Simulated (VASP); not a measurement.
Wanted: the native input for a VASP 6.6.1 run.

```
Task                   : single point
Functional             : PBE
Dispersion             : D3(BJ)
Potentials or basis    : VASP PAW PBE potentials, release 64 (S, F)
Cutoff                 : 520 eV
k mesh                 : 4 × 4 × 1
Occupations            : gaussian, width 0.1 eV
Spin                   : no spin polarisation
Dipole correction      : yes
Further INCAR settings : ALGO = Normal; EDIFF = 1e-06; NBANDS = 33; NELMDL = -8
```

The structure of SF6 lies in POSCAR:

```
SF6
1.0
    5.6896945745      0.0000000000      0.0000000000
   -1.8965648582      5.3642954887      0.0000000000
    0.0000000000      0.0000000000     25.6321161666
S F
1 6
Direct
    0.7696372042      0.6025271804      0.6619217296
    0.6091487331      0.7131047821      0.6997781005
    0.9302060124      0.4924870932      0.6234482403
    0.8115308765      0.4332095833      0.7082597981
    0.7275681337      0.7733434308      0.6149176752
    1.0178522414      0.8223754151      0.6784038390
    0.5215829571      0.3833644418      0.6447950355
```

These files were run (other wordings do the same):

INCAR

```
PREC = Accurate ; ENCUT = 520
EDIFF = 1E-6 ; ISMEAR = 0
SIGMA = 0.1 ; LREAL = F
LASPH = T ; NELM = 120
ALGO = Normal ; ISIF = 2
LWAVE = F ; LCHARG = T
LDIPOL = T ; IDIPOL = 3
DIPOL = 0.5 0.5 0.662 ; GGA = PE
IVDW = 12 ; LELF = T
LVHAR = T ; LVACPOTAV = T
NBANDS = 33 ; GGA_COMPAT = F
NELMDL = -8
```

KPOINTS

```
Automatic mesh
0
Gamma
  4 4 1
```

Potentials or basis: VASP PAW PBE potentials, release 64 (S, F).

Launch:

```bash
$ cat potpaw_PBE.64/S/POTCAR potpaw_PBE.64/F/POTCAR > POTCAR
$ mpirun -np 1 vasp_std > vasp.out
```

It gave:

```yaml
Largest_force: 0.591 eV/Å
Gap_between_the_frontier_levels: 6.13 eV
Dispersion_energy_per_atom: -0.026 eV
```

It took 9.1 min on 1 thread of Oxide Virtual Turin-like Processor, on a shared host, peak memory 0.71 GiB.
